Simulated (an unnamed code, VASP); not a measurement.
ZnO2 in VASP and in the unnamed code

File INCAR:

```
PREC = Accurate ; ENCUT = 600
EDIFF = 1E-6 ; ISMEAR = 0
SIGMA = 0.05 ; LREAL = F
LASPH = T ; NELM = 120
ALGO = Normal ; ISIF = 2
LWAVE = F ; LCHARG = F
GGA = PS ; NBANDS = 60
GGA_COMPAT = F
```

File KPOINTS:

```
Automatic mesh
0
Gamma
  6 6 6
```

Contents of POSCAR:

```
ZnO2
1.0
    4.9883042704      0.3111843769      0.3111843769
    0.3111843769      4.9883042704      0.3111843769
    0.3111843769      0.3111843769      4.9883042704
Zn O
4 8
Direct
    0.0000000000      0.5000000000      0.5000000000
    0.5000000000      0.5000000000      0.0000000000
    0.5000000000      0.0000000000      0.5000000000
    0.0000000000      0.0000000000      0.0000000000
    0.4124604578      0.0875395422      0.9124604578
    0.0875395422      0.9124604578      0.4124604578
    0.9124604578      0.4124604578      0.0875395422
    0.5875395422      0.5875395422      0.5875395422
    0.4124604578      0.4124604578      0.4124604578
    0.0875395422      0.5875395422      0.9124604578
    0.9124604578      0.0875395422      0.5875395422
    0.5875395422      0.9124604578      0.0875395422
```

Input for the unnamed code:

```yaml
crystal:
  lattice:
    - [4.9883042704, 0.3111843769, 0.3111843769]
    - [0.3111843769, 4.9883042704, 0.3111843769]
    - [0.3111843769, 0.3111843769, 4.9883042704]
  atoms:
    - { symbol: Zn, position: [0.0, 0.5, 0.5] }
    - { symbol: Zn, position: [0.5, 0.5, 0.0] }
    - { symbol: Zn, position: [0.5, 0.0, 0.5] }
    - { symbol: Zn, position: [0.0, 0.0, 0.0] }
    - { symbol: O, position: [0.4124604578, 0.0875395422, 0.9124604578] }
    - { symbol: O, position: [0.0875395422, 0.9124604578, 0.4124604578] }
    - { symbol: O, position: [0.9124604578, 0.4124604578, 0.0875395422] }
    - { symbol: O, position: [0.5875395422, 0.5875395422, 0.5875395422] }
    - { symbol: O, position: [0.4124604578, 0.4124604578, 0.4124604578] }
    - { symbol: O, position: [0.0875395422, 0.5875395422, 0.9124604578] }
    - { symbol: O, position: [0.9124604578, 0.0875395422, 0.5875395422] }
    - { symbol: O, position: [0.5875395422, 0.9124604578, 0.0875395422] }
basis:
  ecutwfc: 520.0
kpoints:
  mp_grid: { grid: [6, 6, 6] }
hamiltonian:
  xc: pbesol
scf:
  occupations: { method: gaussian, width: 0.05 }
output:
  forces: true
  stress: true
  eigenvalues: true
```

Alike in both runs: task single point; functional PBEsol; k mesh 6 × 6 × 6; occupations gaussian, width 0.05 eV; no spin polarisation.

```csv
,VASP,unnamed code
version,VASP 6.6.1,unnamed code
potentials or method,"VASP PAW PBE potentials, release 64 (Zn, O)","scalar-relativistic, plane waves, PAW"
plane-wave cutoff (eV),600,520
valence electrons in the cell,96,96
```

VASP gave:

* gap on the k mesh at the Fermi level (eV): none
* pressure (GPa): -6.9
* traceless stress, the component that is largest in VASP (GPa): -9.70
* rms of the force components (eV/Å): 0.419

**Question.** What did the unnamed code give for the same quantities?

**Answer.** gap on the k mesh at the Fermi level (eV): none; pressure (GPa): -7.6; traceless stress, the component that is largest in VASP (GPa): -9.63; rms of the force components (eV/Å): 0.357.

VASP's potentials were made for PBE, not for PBEsol. Atom by atom the forces differ by 0.080 eV/Å (rms over components). A gap of «none» marks a metal or a gap that the smearing closes. With one functional, cell and mesh, what is left measures potentials, basis and numerics.

How long it took:

- unnamed code: 7.8 s of wall time on 4 threads of an Intel Xeon Platinum 8259CL (Skylake/Cascade Lake), started by `dft run input.yaml --threads 4 --pin off --max-ram 8192MiB --backend cpu --events-out ev --progress --plain --runs-dir out`.

Each time is that of a single run on a shared host, so it is rough. A time includes anything else that the run computed. The unnamed code was a development build. These times show the scale of the cost.
